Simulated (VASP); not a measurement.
# TiB (Pnma) in VASP: notebook, part 2 of 2

VASP 6.6.1.

## Step 4: Single point, PBEsol

This run uses another cell than the first one, of 10.40 Å³/atom.

The input, INCAR:

```
SYSTEM = TiB
PREC = Accurate
ENCUT = 520
EDIFF = 1E-6
ISMEAR = 0
SIGMA = 0.1
LREAL = .False.
LASPH = .True.
NELM = 60
ALGO = Normal
ISIF = 2
LWAVE = .False.
LCHARG = .True.
GGA = PS
LELF = .True.
LVHAR = .True.
NBANDS = 40
```

The input, KPOINTS:

```
Automatic mesh
0
Gamma
  6 12 8
  0 0 0
```

The input, POSCAR:

```
TiB
1.0
    6.0586344547      0.0000000000      0.0000000000
    0.0000000000      3.0329951655      0.0000000000
    0.0000000000      0.0000000000      4.5267600650
Ti B
4 4
Direct
    0.1773861336      0.2500000000      0.1220126270
    0.8226138664      0.7500000000      0.8779873730
    0.3226138664      0.7500000000      0.6220126270
    0.6773861336      0.2500000000      0.3779873730
    0.0301911764      0.2500000000      0.6000783173
    0.9698088236      0.7500000000      0.3999216827
    0.4698088236      0.7500000000      0.1000783173
    0.5301911764      0.2500000000      0.8999216827
```

Potentials or basis: VASP PAW PBE potentials, release 64 (Ti_sv, B).

Run with:

```console
$ cat potpaw_PBE.64/Ti_sv/POTCAR potpaw_PBE.64/B/POTCAR > POTCAR
$ mpirun -np 1 vasp_std > vasp.out
```

OUTCAR:

```text
SYSTEM = TiB
   PREC = Accurate
   ENCUT = 520
   EDIFF = 1E-6
   ISMEAR = 0
   LREAL = .False.
   LASPH = .True.
   NELM = 60
   ISIF = 2
   GGA = PS

 ion  position               nearest neighbor table
   1  0.177  0.250  0.122-   7 2.33   7 2.33   6 2.34   6 2.34   5 2.34   8 2.36   5 2.53   2 2.85
                             2 2.85   3 2.86   3 2.86   3 2.86   3 2.86
   2  0.823  0.750  0.878-   8 2.33   8 2.33   5 2.34   5 2.34   6 2.34   7 2.36   6 2.53   1 2.85
                             1 2.85   4 2.86   4 2.86   4 2.86   4 2.86
   3  0.323  0.750  0.622-   5 2.33   5 2.33   8 2.34   8 2.34   7 2.34   6 2.36   7 2.53   4 2.85
                             4 2.85   1 2.86   1 2.86   1 2.86   1 2.86
   4  0.677  0.250  0.378-   6 2.33   6 2.33   7 2.34   7 2.34   8 2.34   5 2.36   8 2.53   3 2.85
                             3 2.85   2 2.86   2 2.86   2 2.86   2 2.86
   5  0.030  0.250  0.600-   6 1.80   6 1.80   3 2.33   3 2.33   2 2.34   2 2.34   1 2.34   4 2.36
                             1 2.53
   6  0.970  0.750  0.400-   5 1.80   5 1.80   4 2.33   4 2.33   1 2.34   1 2.34   2 2.34   3 2.36
                             2 2.53
   7  0.470  0.750  0.100-   8 1.80   8 1.80   1 2.33   1 2.33   4 2.34   4 2.34   3 2.34   2 2.36
                             3 2.53
   8  0.530  0.250  0.900-   7 1.80   7 1.80   2 2.33   2 2.33   3 2.34   3 2.34   4 2.34   1 2.36
                             4 2.53

  LATTYP: Found a simple orthorhombic cell.
 ALAT       =     3.0329951655
 B/A-ratio  =     1.4925048732
 C/A-ratio  =     1.9975747155

  Lattice vectors:

 A1 = (   0.0000000000,   3.0329951655,   0.0000000000)
 A2 = (   0.0000000000,   0.0000000000,   4.5267600650)
 A3 = (   6.0586344547,   0.0000000000,   0.0000000000)

Analysis of symmetry for initial positions (statically):
=====================================================================
 Subroutine PRICEL returns:
 Original cell was already a primitive cell.

 Routine SETGRP: Setting up the symmetry group for a
 simple orthorhombic supercell.

 Subroutine GETGRP returns: Found  8 space group operations
 (whereof  2 operations were pure point group operations)
 out of a pool of  8 trial point group operations.

The static configuration has the point symmetry S_2 .
 The point group associated with its full space group is D_2h.

Analysis of symmetry for dynamics (positions and initial velocities):
=====================================================================
 Subroutine PRICEL returns:
 Original cell was already a primitive cell.

 Routine SETGRP: Setting up the symmetry group for a
 simple orthorhombic supercell.

 Subroutine GETGRP returns: Found  8 space group operations
 (whereof  2 operations were pure point group operations)
 out of a pool of  8 trial point group operations.

The dynamic configuration has the point symmetry S_2 .
 The point group associated with its full space group is D_2h.

 Subroutine INISYM returns: Found  8 space group operations
 (whereof  2 operations are pure point group operations),
 and found     1 'primitive' translations

----------------------------------------------------------------------------------------

                                     Primitive cell

  volume of cell :      83.1829

  direct lattice vectors                    reciprocal lattice vectors
     6.058634455  0.000000000  0.000000000     0.165053694  0.000000000  0.000000000
     0.000000000  3.032995166  0.000000000     0.000000000  0.329707087  0.000000000
     0.000000000  0.000000000  4.526760065     0.000000000  0.000000000  0.220908550

  length of vectors
     6.058634455  3.032995166  4.526760065     0.165053694  0.329707087  0.220908550

  position of ions in fractional coordinates (direct lattice)
[... 50 lines left out ...]
  0.333333  0.000000  0.000000      2.000000
  0.500000  0.000000  0.000000      1.000000
  0.000000  0.083333  0.000000      2.000000
  0.166667  0.083333  0.000000      4.000000
[... 16 lines left out ...]
  0.333333  0.416667  0.000000      4.000000
  0.500000  0.416667  0.000000      2.000000
 [... further k-points ...]
   k-points           NKPTS =    140   k-points in BZ     NKDIM =    140   number of bands    NBANDS=     40
   number of dos      NEDOS =    301   number of ions     NIONS =      8
   total plane-waves  NPLWV =  41472
   dimension x,y,z NGX =    48 NGY =   24 NGZ =   36
   dimension x,y,z NGXF=    96 NGYF=   48 NGZF=   72
   ions per type =               4   4
   NGX,Y,Z   is equivalent  to a cutoff of  13.17, 13.15, 13.22 a.u.
   NGXF,Y,Z  is equivalent  to a cutoff of  26.34, 26.31, 26.44 a.u.
 SYSTEM =  TiB
   PREC   = accura    normal or accurate (medium, high low for compatibility)
   ISTART =      0    job   : 0-new  1-cont  2-samecut
   ICHARG =      2    charge: 1-file 2-atom 10-const
   ISPIN  =      1    spin polarized calculation?
   LNONCOLLINEAR =      F non collinear calculations
   LSORBIT =      F    spin-orbit coupling
   LASPH  =      T    aspherical Exc in radial PAW
   ENCUT  =  520.0 eV  38.22 Ry    6.18 a.u.  11.27  5.64  8.42*2*pi/ulx,y,z
   NELM   =     60;   NELMIN=  2; NELMDL= -5     # of ELM steps
   EDIFF  = 0.1E-05   stopping-criterion for ELM
   LREAL  =      F    real-space projection
[... 7 lines left out ...]
   TEBEG  =    0.0;   TEEND  =   0.0 temperature during run
   PSTRESS=    0.0 pullay stress
   NELECT =      60.0000    total number of electrons
   NUPDOWN=      -1.0000    fix difference up-down
   EMIN   =  10.00;   EMAX   =-10.00  energy-range for DOS
   EFERMI =   0.00;   METHOD = LEGACY
   ISMEAR =     0;   SIGMA  =   0.10  broadening in eV -4-tet -1-fermi 0-gaus
   EFERMI_NEDOS =   21; number of points for ismear=-14 and -15
   IALGO  =     38    algorithm
   IMIX   =      4    mixing-type and parameters
     AMIX     =   0.40;   BMIX     =  1.00
     AMIX_MAG =   1.60;   BMIX_MAG =  1.00
  volume/ion in A,a.u.               =      10.40        70.17
  Fermi-wavevector in a.u.,A,eV,Ry     =   1.468184  2.774466 29.328247  2.155565
  Thomas-Fermi vector in A             =   2.583713
   LORBIT       =      0    0 simple, 1 ext, 2 COOP (PROOUT), +10 PAW based schemes
   GGA     = PS    functional components
   LHFCALC =     F    Hartree Fock is set to
   AEXX    =    0.0000 exact exchange contribution
   IVDW    =     0    specifies the selected vdW correction
   LEPSILON=     F    determine dielectric tensor
   LRPA    =     F    only Hartree local field effects (RPA)
 non-spin polarized calculation
 Gauss-broadening in eV      SIGMA  =   0.10
  energy-cutoff  :      520.00
  volume of cell :       83.18
 maximum number of plane-waves:      2266
 NGX is ok and might be reduce to    48

 number of electron      60.0000008 magnetization

 Free energy of the ion-electron system (eV)
  ---------------------------------------------------
  ext. energy  EPLUGINS =         0.00000000
  ---------------------------------------------------
  free energy    TOTEN  =       -68.62118028 eV

  energy without entropy =      -68.60190586  energy(sigma->0) =      -68.61154307

 E-fermi :   8.8360     XC(G=0): -12.6008

 val. band max:        8.8355386387   @ k =   0.5000   0.3333   0.5000
 cond. band min:       8.8371175397   @ k =   0.1667   0.1667   0.0000
 fundamental gap:      0.0015789010
 Fermi energy:         8.8359951902

 k-point     1 :       0.0000    0.0000    0.0000
  band No.  band energies     occupation
      1     -47.1563      2.00000
      2     -47.0915      2.00000
      3     -47.0405      2.00000
      4     -47.0004      2.00000
      5     -23.7488      2.00000
      6     -23.7399      2.00000
[... 1021 lines left out ...]
     39      12.4992      0.00000
     40      12.4992      0.00000

 [... further k-points ...]
[... 5 lines left out ...]
  --------------------------------------------------------------------------------------
  -------------------------------------------------------------------------------------
  Total        0.0724966      0.0672626      0.0490928      0.0000000      0.0000000      0.0000000
  in kB        1.3963497      1.2955390      0.9455710      0.0000000      0.0000000      0.0000000
  external PRESSURE =       1.2124866 kB  Pullay stress =       0.0000000 kB

 VOLUME and BASIS-vectors are now :
 -----------------------------------------------------------------------------
  energy-cutoff  :      520.00
  volume of cell :       83.18
      direct lattice vectors                 reciprocal lattice vectors
     6.058634455  0.000000000  0.000000000     0.165053694  0.000000000  0.000000000
     0.000000000  3.032995166  0.000000000     0.000000000  0.329707087  0.000000000
     0.000000000  0.000000000  4.526760065     0.000000000  0.000000000  0.220908550

 POSITION                                       TOTAL-FORCE (eV/Angst)
 -----------------------------------------------------------------------------------
      1.07472      0.75825      0.55232        -0.004955      0.000000     -0.007196
      4.98392      2.27475      3.97444         0.004955      0.000000      0.007196
      1.95460      2.27475      2.81570         0.004955      0.000000     -0.007196
      4.10403      0.75825      1.71106        -0.004955      0.000000      0.007196
      0.18292      0.75825      2.71641         0.002423     -0.000000      0.006918
      5.87572      2.27475      1.81035        -0.002423     -0.000000     -0.006918
      2.84640      2.27475      0.45303        -0.002423     -0.000000      0.006918
      3.21223      0.75825      4.07373         0.002423     -0.000000     -0.006918
 -----------------------------------------------------------------------------------
    total drift:                                0.000000     -0.000000      0.000000

  FREE ENERGIE OF THE ION-ELECTRON SYSTEM (eV)
  ---------------------------------------------------
  free  energy   TOTEN  =       -68.6211802776 eV

  energy  without entropy=      -68.6019058644  energy(sigma->0) =      -68.61154307
```

Wall time 5.2 min (1 thread of Intel Xeon Platinum 8488C (Sapphire Rapids), shared host); peak memory 0.44 GiB.

What came out:

```
Free energy            : -68.6212 eV
Pressure               : 0.1 GPa
Largest force          : 0.009 eV/Å
Band gap on the k mesh : zero (bands 30 and 31 overlap by 1.72 eV)
```

Forces in eV/Å, atoms in the order of the input:
```
Ti  -0.005  0.000 -0.007
Ti   0.005  0.000  0.007
Ti   0.005  0.000 -0.007
Ti  -0.005  0.000  0.007
B    0.002  0.000  0.007
B   -0.002  0.000 -0.007
B   -0.002  0.000  0.007
B    0.002  0.000 -0.007
```

Caveat: the PAW data sets were made with another functional, which shifts forces and pressure a little.
